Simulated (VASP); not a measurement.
Set up this calculation in VASP 6.6.1, as the native input.

* Task: relaxation of cell and atoms
* Functional: PBEsol
* Potentials or basis: VASP PAW PBE potentials, release 64 (Hg, S)
* Cutoff: 600 eV
* k mesh: 14 × 14 × 14
* Occupations: gaussian, width 0.1 eV
* Spin: no spin polarisation
* Dipole correction: no
* Further INCAR settings: ALGO = Normal; EDIFF = 1e-06; IBRION = 2; EDIFFG = -0.005; NSW = 70; ISIF = 3

The structure of HgS lies in POSCAR:

```
HgS
1.0
    0.0000000000      2.7446653770      2.7446653770
    2.7446653770      0.0000000000      2.7446653770
    2.7446653770      2.7446653770      0.0000000000
Hg S
1 1
Direct
    0.0000000000      0.0000000000      0.0000000000
    0.5000000000      0.5000000000      0.5000000000
```

The input as run:

INCAR

```
SYSTEM = HgS
  PREC = Accurate
  ENCUT = 600
  EDIFF = 1E-6
  ISMEAR = 0
  SIGMA = 0.1
  LREAL = .FALSE.
  LASPH = .TRUE.
  NELM = 100
  ALGO = Normal
  ISIF = 3
  LWAVE = .FALSE.
  LCHARG = .FALSE.
  GGA = PS
  IBRION = 2
  NSW = 70
  EDIFFG = -0.005
```

KPOINTS

```
Automatic mesh
0
G
  14 14 14
  0 0 0
```

Potentials or basis: VASP PAW PBE potentials, release 64 (Hg, S).

Launch:

```sh
$ cat potpaw_PBE.64/Hg/POTCAR potpaw_PBE.64/S/POTCAR > POTCAR
$ mpirun -np 1 vasp_std > vasp.out
```

It gave:

| Property | Result |
| --- | --- |
| Relaxed volume | 20.41 Å³/atom |
| Relaxed cell | a = 3.865 Å, b = 3.865 Å, c = 3.865 Å, α = 60.00°, β = 60.00°, γ = 60.00° |
| Space group after relaxing (to 0.1 Å) | Fm-3m (No. 225) |
| Energy gained by relaxing | 0.9 meV/atom |
| Ionic steps | 3 |
| Pressure after relaxing | 0.0 GPa |
| Band gap on the k mesh | zero (bands 9 and 10 overlap by 1.98 eV) |

Caveat: the PAW data sets were made with another functional, which shifts forces and pressure a little; spin-orbit coupling is left out, which moves the levels of the heavy elements.

Run time: 66 s on 1 thread of AMD EPYC 9R45 (Zen 5), on a shared host, peak memory 0.2 GiB.
